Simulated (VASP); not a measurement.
# AlRu (Pm-3m) in VASP: elastic constants with PBEsol

Aim: the elastic constants of AlRu with PBEsol.

All numbers are computed with VASP 6.6.1; they aren't measurements. Logs are shortened: lines on timing, memory, paths and dates and some standing lists are left out, and cuts for length are marked.

## 1. The cell of the first run

Symmetry: Pm-3m, No. 221, cubic system. Conventional cell: a = 2.977 Å, b = 2.977 Å, c = 2.977 Å, α = 90.00°, β = 90.00°, γ = 90.00°. Within 3.4 Å of Al (site symmetry m-3m) lie 8 Ru at 2.58 Å and 6 Al at 2.98 Å. Within 3.4 Å of Ru (site symmetry m-3m) lie 8 Al at 2.58 Å and 6 Ru at 2.98 Å.

## 2. Elastic constants, PBEsol

Input file INCAR:

```
PREC     = Accurate       # precision mode
ENCUT    = 600            # plane-wave cutoff, eV
EDIFF    = 1E-8           # SCF threshold, eV
ISMEAR   = -1             # smearing method
SIGMA    = 0.08           # smearing width, eV
LREAL    = F              # projectors in reciprocal space
LASPH    = T              # aspherical terms in the spheres
NELM     = 80             # most SCF steps
ALGO     = Normal         # electronic algorithm
ISIF     = 3              # what is computed and relaxed
LWAVE    = F              # write WAVECAR
LCHARG   = T              # write CHGCAR
GGA      = PS             # functional
IBRION   = 6              # ionic algorithm
NFREE    = 2            
POTIM    = 0.015          # step
NSW      = 1              # ionic steps
```

Input file KPOINTS:

```
regular mesh
0
Gamma
  16 16 16
```

Input file POSCAR:

```
AlRu
1.0
    2.9768317452      0.0000000000      0.0000000000
    0.0000000000      2.9768317452      0.0000000000
    0.0000000000      0.0000000000      2.9768317452
Al Ru
1 1
Direct
    0.0000000000      0.0000000000      0.0000000000
    0.5000000000      0.5000000000      0.5000000000
```

Potentials or basis: VASP PAW PBE potentials, release 64 (Al, Ru_pv).

Command:

```console
$ cat potpaw_PBE.64/Al/POTCAR potpaw_PBE.64/Ru_pv/POTCAR > POTCAR
$ mpirun -np 1 vasp_std > vasp.out
```

OUTCAR:

```text
PREC = Accurate
   ENCUT = 600
   EDIFF = 1E-8
   ISMEAR = -1
   LREAL = F
   LASPH = T
   NELM = 80
   ISIF = 3
   GGA = PS
   IBRION = 6
   NFREE = 2
   POTIM = 0.015
   NSW = 1

 ion  position               nearest neighbor table
   1  0.000  0.000  0.000-   2 2.58   2 2.58   2 2.58   2 2.58   2 2.58   2 2.58   2 2.58   2 2.58

   2  0.500  0.500  0.500-   1 2.58   1 2.58   1 2.58   1 2.58   1 2.58   1 2.58   1 2.58   1 2.58

  LATTYP: Found a simple cubic cell.
 ALAT       =     2.9768317452

  Lattice vectors:

 A1 = (   2.9768317452,   0.0000000000,   0.0000000000)
 A2 = (   0.0000000000,   2.9768317452,   0.0000000000)
 A3 = (   0.0000000000,   0.0000000000,   2.9768317452)

Analysis of symmetry for initial positions (statically):
=====================================================================
 Subroutine PRICEL returns:
 Original cell was already a primitive cell.

 Routine SETGRP: Setting up the symmetry group for a
 simple cubic supercell.

 Subroutine GETGRP returns: Found 48 space group operations
 (whereof 48 operations were pure point group operations)
 out of a pool of 48 trial point group operations.

The static configuration has the point symmetry O_h .

Analysis of symmetry for dynamics (positions and initial velocities):
=====================================================================
 Subroutine PRICEL returns:
 Original cell was already a primitive cell.

 Routine SETGRP: Setting up the symmetry group for a
 simple cubic supercell.

 Subroutine GETGRP returns: Found 48 space group operations
 (whereof 48 operations were pure point group operations)
 out of a pool of 48 trial point group operations.

The dynamic configuration has the point symmetry O_h .

 Subroutine INISYM returns: Found 48 space group operations
 (whereof 48 operations are pure point group operations),
 and found     1 'primitive' translations

[... 695 lines left out ...]
      7       9.1485      2.00000
      8       9.2381      2.00000
      9      10.9681      0.29700
     10      13.1191      0.00000
     11      18.4229      0.00000
     12      20.4742      0.00000

 [... further k-points ...]

------------------------ aborting loop because EDIFF is reached ----------------------------------------

  FORCE on cell =-STRESS in cart. coord.  units (eV):
  Direction    XX          YY          ZZ          XY          YZ          ZX
  --------------------------------------------------------------------------------------
  -------------------------------------------------------------------------------------
  Total        0.0063063      0.0092805      0.0092805      0.0000000      0.0000000      0.0000000
  in kB        0.3830195      0.5636617      0.5636617      0.0000000      0.0000000      0.0000000
  external PRESSURE =       0.5034476 kB  Pullay stress =       0.0000000 kB
[... 17 lines left out ...]
  FREE ENERGIE OF THE ION-ELECTRON SYSTEM (eV)
  ---------------------------------------------------
  free  energy   TOTEN  =       -15.5342002303 eV

  energy  without entropy=      -15.5003942362  energy(sigma->0) =      -15.51729723

 INTERNAL STRAIN TENSORS FROM STRAINED CELLS
 ============================================

 INTERNAL STRAIN TENSOR FOR ION    1 for displacements in x,y,z  (eV/Angst):
          X           Y           Z          XY          YZ          ZX
  --------------------------------------------------------------------------------
  x     0.00000     0.00000     0.00000     0.00000     0.00000     0.00000
  y     0.00000     0.00000     0.00000     0.00000     0.00000     0.00000
  z     0.00000     0.00000     0.00000     0.00000     0.00000     0.00000

 INTERNAL STRAIN TENSORS FROM DISPLACED ATOMS
 ============================================

 INTERNAL STRAIN TENSOR FOR ION    1 for displacements in x,y,z  (eV/Angst):
          X           Y           Z          XY          YZ          ZX
  --------------------------------------------------------------------------------
  x     0.00000     0.00000     0.00000     0.00000     0.00000     0.00000
  y     0.00000     0.00000     0.00000     0.00000     0.00000     0.00000
  z     0.00000     0.00000     0.00000     0.00000     0.00000     0.00000

 INTERNAL STRAIN TENSOR FOR ION    2 for displacements in x,y,z  (eV/Angst):
          X           Y           Z          XY          YZ          ZX
  --------------------------------------------------------------------------------
  x     0.00000     0.00000     0.00000     0.00000     0.00000     0.00000
  y     0.00000     0.00000     0.00000     0.00000     0.00000     0.00000
  z     0.00000     0.00000     0.00000     0.00000     0.00000     0.00000

 Eigenvectors and eigenvalues of the dynamical matrix
 ----------------------------------------------------

   1 f  =    9.662997 THz    60.714401 2PiTHz  322.322887 cm-1    39.962927 meV
             X         Y         Z           dx          dy          dz
      0.000000  0.000000  0.000000    -0.888455    0.000000    0.000000
      1.488416  1.488416  1.488416     0.458963   -0.000000    0.000000
[... 21 lines left out ...]
   6 f/i=    0.000686 THz     0.004308 2PiTHz    0.022871 cm-1     0.002836 meV
             X         Y         Z           dx          dy          dz
      0.000000  0.000000  0.000000    -0.000000    0.458963   -0.000000
      1.488416  1.488416  1.488416     0.000000    0.888455    0.000000

--------------------------------------------------------------------------------------------------------

 ELASTIC MODULI CONTR FROM IONIC RELAXATION (kBar)
 Direction    XX          YY          ZZ          XY          YZ          ZX
 --------------------------------------------------------------------------------
 XX           0.0000      0.0000      0.0000      0.0000      0.0000      0.0000
 YY           0.0000      0.0000      0.0000      0.0000      0.0000      0.0000
 ZZ           0.0000      0.0000      0.0000      0.0000      0.0000      0.0000
 XY           0.0000      0.0000      0.0000      0.0000      0.0000      0.0000
 YZ           0.0000      0.0000      0.0000      0.0000      0.0000      0.0000
 ZX           0.0000      0.0000      0.0000      0.0000      0.0000      0.0000
 --------------------------------------------------------------------------------

 TOTAL ELASTIC MODULI (kBar)
 Direction    XX          YY          ZZ          XY          YZ          ZX
 --------------------------------------------------------------------------------
 XX        3390.5252   1607.7964   1607.7964      0.0000     -0.0000      0.0000
 YY        1607.7964   3390.5252   1607.7964      0.0000     -0.0000     -0.0000
 ZZ        1607.7964   1607.7964   3390.5252      0.0000      0.0000      0.0000
 XY           0.0000      0.0000      0.0000   1361.6085      0.0000      0.0000
 YZ          -0.0000     -0.0000      0.0000      0.0000   1361.6085      0.0000
 ZX           0.0000     -0.0000      0.0000      0.0000      0.0000   1361.6085
 --------------------------------------------------------------------------------
```

OSZICAR:

```text
N       E                     dE             d eps       ncg     rms          rms(c)
DAV:   1     0.123797969197E+03    0.12380E+03   -0.10410E+04  4040   0.148E+03
DAV:   2    -0.136911506238E+02   -0.13749E+03   -0.13224E+03  4188   0.370E+02
DAV:   3    -0.163077868787E+02   -0.26166E+01   -0.25356E+01  4692   0.515E+01
[... 197 lines left out ...]
DAV:   3    -0.155342342680E+02    0.65452E-04   -0.16193E-03 12088   0.421E-01    0.729E-02
DAV:   4    -0.155341996441E+02    0.34624E-04   -0.14527E-04 10860   0.154E-01    0.151E-02
DAV:   5    -0.155342001289E+02   -0.48476E-06   -0.58414E-06 10944   0.305E-02    0.772E-03
DAV:   6    -0.155342002306E+02   -0.10177E-06   -0.57759E-07 11232   0.947E-03    0.111E-03
DAV:   7    -0.155342002303E+02    0.31810E-09   -0.32834E-08 10188   0.205E-03
  17 F= -.15534200E+02 E0= -.15517297E+02  d E =-.338060E-01
```

It took 39 min on 1 thread of Intel Xeon 8259CL, shared host; peak memory 0.87 GiB.

What came out:

```yaml
Elastic_constants_C11_C12_C44: 339, 161, 136 GPa
Voigt_bulk_modulus: 220 GPa
Highest_phonon_frequency_at_Γ: 322 cm⁻¹
```

Phonon frequencies in cm⁻¹ (negative: imaginary):
| q point | frequencies |
| --- | --- |
| (0.000, 0.000, 0.000) | 0 0 0 322 322 322 |

Elastic tensor in Voigt notation (GPa, in the Cartesian axes of the cell as first typed):
```
339 161 161   0   0   0
161 339 161   0   0   0
161 161 339   0   0   0
  0   0   0 136   0   0
  0   0   0   0 136   0
  0   0   0   0   0 136
```

Clamped-ion elastic tensor (GPa):
```
339 161 161   0   0   0
161 339 161   0   0   0
161 161 339   0   0   0
  0   0   0 136   0   0
  0   0   0   0 136   0
  0   0   0   0   0 136
```

Caveat: the PAW data sets were made with another functional, which shifts forces and pressure a little.
